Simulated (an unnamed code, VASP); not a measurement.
# One calculation of SnO2, two programs

Contents of POSCAR:

```
SnO2
1.0
    3.0294863712      0.0000000000      0.0000000000
   -1.5147431856      2.6236121579      0.0000000000
    0.0000000000      0.0000000000     28.5336526072
Sn O
1 2
Direct
    0.0000000000      0.0000000000      0.3154170314
    0.3333333333      0.6666666667      0.3528020533
    0.6666666667      0.3333333333      0.2780320095
```

The input INCAR.step1:

```
SYSTEM = SnO2
ALGO     = Normal         ! electronic algorithm
DIPOL    = 0.5 0.5 0.315
EDIFF    = 1E-4           ! SCF threshold, eV
ENCUT    = 520            ! plane-wave cutoff, eV
GGA      = PE             ! functional
IDIPOL   = 3            
ISMEAR   = 0              ! smearing method
LASPH    = .TRUE.         ! aspherical terms in the spheres
LCHARG   = .FALSE.        ! write CHGCAR
LDIPOL   = .TRUE.       
LREAL    = .FALSE.        ! projectors in reciprocal space
LWAVE    = .TRUE.         ! write WAVECAR
NBANDS   = 20             ! bands
NELM     = 100            ! most SCF steps
PREC     = Accurate       ! precision mode
SIGMA    = 0.01           ! smearing width, eV
```

Contents of INCAR.step2:

```
SYSTEM = SnO2
ALGO     = Normal         ! electronic algorithm
DIPOL    = 0.5 0.5 0.315
EDIFF    = 1E-7           ! SCF threshold, eV
ENCUT    = 520            ! plane-wave cutoff, eV
IDIPOL   = 3            
ISIF     = 2              ! what is computed and relaxed
ISMEAR   = 0              ! smearing method
ISTART   = 1            
LASPH    = .TRUE.         ! aspherical terms in the spheres
LCHARG   = .TRUE.         ! write CHGCAR
LDIPOL   = .TRUE.       
LELF     = .TRUE.         ! ELF
LMIXTAU  = .TRUE.       
LREAL    = .FALSE.        ! projectors in reciprocal space
LVACPOTAV= .TRUE.       
LVHAR    = .TRUE.       
LWAVE    = .FALSE.        ! write WAVECAR
METAGGA  = R2SCAN         ! meta-GGA
NBANDS   = 20             ! bands
NELM     = 100            ! most SCF steps
PREC     = Accurate       ! precision mode
SIGMA    = 0.01           ! smearing width, eV
```

Contents of KPOINTS:

```
k-points
0
G
  12 12 1
  0 0 0
```

Input for the unnamed code:

```yaml
crystal:
  lattice:
    - [3.0294863712, 0.0, 0.0]
    - [-1.5147431856, 2.6236121579, 0.0]
    - [0.0, 0.0, 28.5336526072]
  atoms:
    - { symbol: Sn, position: [0.0, 0.0, 0.3154170314] }
    - { symbol: O, position: [0.3333333333, 0.6666666667, 0.3528020533] }
    - { symbol: O, position: [0.6666666667, 0.3333333333, 0.2780320095] }
  periodic: [true, true, false]
kpoints:
  mp_grid: { grid: [12, 12, 1] }
  band_path:
    path:
      - [0.0, 0.0, 0.0]
      - [0.5, 0.0, 0.0]
      - [0.3333333333, 0.3333333333, 0.0]
      - [0.05, 0.0, 0.0]
      - [0.239583, 0.239583, 0.0]
    npoints: 1
hamiltonian:
  xc: r2scan
scf:
  occupations: { method: fixed }
  n_extra_bands: 4
output:
  forces: true
  stress: true
  eigenvalues: true
```

Change from the starting cell: hydrostatic strain -5.0%.

Alike in both runs: task single point; functional r2SCAN; k mesh 12 × 12 × 1; no spin polarisation.

|  | VASP | unnamed code |
| --- | --- | --- |
| version | VASP 6.6.1 | unnamed code |
| potentials or method | VASP PAW PBE potentials, release 64 (Sn_d, O) | plane waves, PAW |
| plane-wave cutoff (eV) | 520 | 500 |
| occupations | gaussian, width 0.01 eV | fixed |
| valence electrons in the cell | 26 | 26 |

|  | VASP | unnamed code | unnamed code less VASP |
| --- | --- | --- | --- |
| gap on the k mesh at the Fermi level (eV) | 4.36 | 4.36 | +0.003 |
| rms of the force components (eV/Å) | 0.056 | 0.000 | -0.0555 |

VASP's potentials were made for PBE, not for r2SCAN. Atom by atom the forces differ by 0.056 eV/Å (rms over components).

Run times:

|  | unnamed code | VASP |
| --- | --- | --- |
| wall time | 2.2 s | not given |
| run on | 4 threads | 1 core |
| processor | AMD EPYC 9R45 (Zen 5) | Intel Xeon 8259CL |
| launch command | `dft run input.yaml --threads 4 --pin off --max-ram 5529MiB --backend cpu --events-out ev --progress --plain --runs-dir out` | `mpirun -np 1 vasp_std > vasp.out` |

Each run was timed once on a shared host, so it is rough. A run may also have computed things that aren't shown. The unnamed code was a development build. These times show the scale of the cost.
